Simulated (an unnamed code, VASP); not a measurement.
Given: the input of a run of the unnamed code on Sb.

File input:

```
crystal:
  lattice:
    - [-1.5765401831, 1.5765401831, 2.7119384313]
    - [1.5765401831, -1.5765401831, 2.7119384313]
    - [1.5765401831, 1.5765401831, -2.7119384313]
  atoms:
    - { symbol: Sb, position: [0.0, 0.0, 0.0] }
hamiltonian:
  xc: { exchange: pbesol, correlation: pbesol, exx: { coeff: 0.25 } }
  pseudopotentials: { kind: paw }
kpoints:
  mp_grid: { grid: [6, 6, 6] }
scf:
  occupations: { method: fermi_dirac, width: 0.05 }
output:
  forces: true
  stress: true
  eigenvalues: true
relax:
  f_tol: 0.01
  max_steps: 40
  cell: { stress_tol: 0.05 }
```

Set up the same calculation for VASP 6.6.1. Potentials there: VASP PAW PBE potentials, release 64 (Sb).

As run (the cutoff follows the program's own potentials):

POSCAR

```
Sb
1.0
   -1.5765401831      1.5765401831      2.7119384313
    1.5765401831     -1.5765401831      2.7119384313
    1.5765401831      1.5765401831     -2.7119384313
Sb
1
Direct
    0.0000000000      0.0000000000      0.0000000000
```

File INCAR.step1:

```
ALGO = Normal
EDIFF = 1E-5
ENCUT = 600
GGA = PE
ISMEAR = -1
LASPH = True
LCHARG = False
LREAL = False
LWAVE = True
NBANDS = 8
NELM = 80
PREC = Accurate
SIGMA = 0.05
```

The input INCAR.step2:

```
AEXX = 0.25
ALGO = Normal
EDIFF = 1E-7
EDIFFG = -0.01
ENCUT = 600
GGA = PS
IBRION = 2
ISIF = 3
ISMEAR = -1
ISTART = 1
LASPH = True
LCHARG = False
LHFCALC = True
LREAL = False
LWAVE = False
NELM = 80
NSW = 60
PREC = Accurate
PRECFOCK = Normal
SIGMA = 0.05
```

The input KPOINTS:

```
k-points
0
Gamma
  6 6 6
```

Potentials or basis: VASP PAW PBE potentials, release 64 (Sb).

Launch:

```bash
$ cat potpaw_PBE.64/Sb/POTCAR > POTCAR
$ cp INCAR.step1 INCAR
$ mpirun -np 1 vasp_std > vasp.out
$ cp INCAR.step2 INCAR
$ mpirun -np 1 vasp_std > vasp.out
```

Both were run:

|  | VASP | unnamed code | unnamed code less VASP |
| --- | --- | --- | --- |
| gap on the k mesh at the Fermi level, each at its own relaxed structure (eV) | none | none | - |
| relaxed volume (Å³/atom) | 25.45 | 25.85 | +0.400 |
| relaxed length of the cell vector where the two differ most in proportion (Å) | 3.421 | 3.439 | +0.0179 |

VASP's potentials were made for PBE, not for PBEsol-based global hybrid. A gap of «none» marks a metal or a gap that the smearing closes. VASP's potentials hold 5 valence electrons a cell and the unnamed code's 15, so a difference there can come from the potentials and not from the codes.

The k mesh is coarse, so the values compare programs but aren't converged. Neither program's run includes spin-orbit coupling. Noted on the unnamed code's run: the plane-wave basis is chosen anew once the cell has moved, so the energies of steps on either side of that aren't comparable.

Cost of the runs:

|  | unnamed code | VASP |
| --- | --- | --- |
| wall time | 57 s | not given |
| run on | 2 threads | 1 core |
| processor | AMD EPYC 7R13 (Zen 3) | AMD EPYC 9R45 (Zen 5) |
| GPUs | 1 NVIDIA H100 GPU | none |
| launch command | not recorded | `mpirun -np 1 vasp_std > vasp.out` |

Each run was timed once on a shared host, so it is rough. The unnamed code's time covers its whole relaxation, of 5 steps. The unnamed code was a development build. These times show the scale of the cost.
